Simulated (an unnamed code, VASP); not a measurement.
**Mg5CoO6: VASP beside the unnamed code**

```
Co Mg O
1.0
     0.00000    6.32040    6.32040
     4.21360    0.00000    4.21360
     4.21360    4.21360    0.00000
Co Mg O
2 10 12
Direct
  0.99667 0.00167 0.00167
  0.33666 0.49833 0.49833
  0.00052 0.99938 0.49938
  0.00052 0.49938 0.99938
  0.00097 0.49985 0.49985
  0.33236 0.00015 0.00015
  0.33281 0.00062 0.50062
  0.33281 0.50062 0.00062
  0.67005 0.99871 0.99871
  0.66667 0.99965 0.50035
  0.66667 0.50035 0.99965
  0.66328 0.50129 0.50129
  0.16667 0.25000 0.25000
  0.16667 0.25000 0.75000
  0.16667 0.75000 0.25000
  0.16667 0.75000 0.75000
  0.50220 0.24781 0.24781
  0.50230 0.24650 0.75359
  0.50230 0.75359 0.24650
  0.49905 0.75058 0.75058
  0.83113 0.25219 0.25219
  0.83103 0.25350 0.74641
  0.83103 0.74641 0.25350
  0.83428 0.74942 0.74942
```

Alike in both runs: task single point; functional PBEsol; k mesh 4 × 4 × 4; occupations gaussian, width 0.05 eV; no spin polarisation.

|  | VASP | unnamed code |
| --- | --- | --- |
| version | VASP 6.6.1 | unnamed code |
| potentials or method | VASP PAW PBE potentials, release 64 (Co, Mg, O) | scalar-relativistic, plane waves, PAW |
| plane-wave cutoff (eV) | 600 | 420 |
| valence electrons in the cell | 110 | 206 |

The unnamed code gave:

```
gap on the k mesh at the Fermi level (eV) : none
pressure (GPa)                            : -4.2
rms of the force components (eV/Å)        : 0.143
```

Question: What did VASP give for the same quantities?

Answer: gap on the k mesh at the Fermi level (eV): none; pressure (GPa): -4.9; rms of the force components (eV/Å): 0.140.

VASP's potentials were made for PBE, not for PBEsol. A gap of «none» marks a metal or a gap that the smearing closes. With one functional, cell and mesh, what is left measures potentials, basis and numerics. VASP's potentials hold 110 valence electrons a cell and the unnamed code's 206, so a difference there can come from the potentials and not from the codes.

Run times:

|  | VASP | unnamed code |
| --- | --- | --- |
| wall time | not given | 24 s |
| run on | 1 core | 8 threads |
| processor | virtual AMD Turin | Intel Xeon at 2.5 GHz (Skylake/Cascade Lake) |
| launch command | `mpirun -np 1 vasp_std > vasp.out` | `dft run input.yaml --threads 8 --pin off --max-ram 20480MiB --backend cpu --events-out ev --progress --plain --runs-dir out` |

Each time is that of a single run on a shared host, so it is rough. A time includes anything else that the run computed. The unnamed code was a development build.
